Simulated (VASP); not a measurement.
Wanted: the native input for a VASP 6.6.1 run.

| Property | Result |
| --- | --- |
| Task | single point |
| Functional | PBE |
| Potentials or basis | VASP PAW PBE potentials, release 64 (Co, Sc_sv, B) |
| Cutoff | 600 eV |
| k mesh | 7 × 7 × 7 |
| Occupations | fermi-dirac, width 0.1 eV |
| Spin | no spin polarisation |
| Dipole correction | no |
| Further INCAR settings | ALGO = Normal; EDIFF = 1e-06; NBANDS = 30 |

The structure of ScCo2B4 lies in POSCAR:

```
ScCo2B4
1.0
    0.0000000000      0.0000000000      3.1010400000
    3.1637180000      0.0000000000      0.0000000000
    1.5818590000      6.4579310000     -1.5505200000
Co Sc B
2 1 4
Direct
    0.1800000000      0.8200000000      0.3600000000
    0.8200000000      0.1800000000      0.6400000000
    0.5000000000      0.0000000000      0.0000000000
    0.3750000000      0.6250000000      0.7500000000
    0.6250000000      0.3750000000      0.2500000000
    0.9440000000      0.5560000000      0.8880000000
    0.0560000000      0.4440000000      0.1120000000
```

One way to write it, as run:

INCAR

```
  PREC = Accurate
  ENCUT = 600
  EDIFF = 1E-6
  ISMEAR = -1
  SIGMA = 0.1
  LREAL = F
  LASPH = T
  NELM = 120
  ALGO = Normal
  ISIF = 2
  LWAVE = F
  LCHARG = T
  GGA = PE
  LELF = T
  LVHAR = T
  NBANDS = 30
  GGA_COMPAT = F
```

KPOINTS

```
Automatic mesh
0
Gamma
  7 7 7
```

Potentials or basis: VASP PAW PBE potentials, release 64 (Co, Sc_sv, B).

Launch:

```sh
$ cat potpaw_PBE.64/Co/POTCAR potpaw_PBE.64/Sc_sv/POTCAR potpaw_PBE.64/B/POTCAR > POTCAR
$ mpirun -np 1 vasp_std > vasp.out
```

Results of the run:

* Pressure: 6.5 GPa
* Largest force: 8.450 eV/Å
* Band gap on the k mesh: zero (an odd number of electrons rules out a gap without spin polarisation)

Caveat: the stress differs along the axes, from -11 to 24 GPa; an odd number of electrons without spin polarisation forces a metal; a magnetic or distorted state may lie lower; the run has no spin polarisation.

Run time: 4.1 min on 1 thread of Intel Xeon 8481C, on a shared host, peak memory 0.3 GiB.
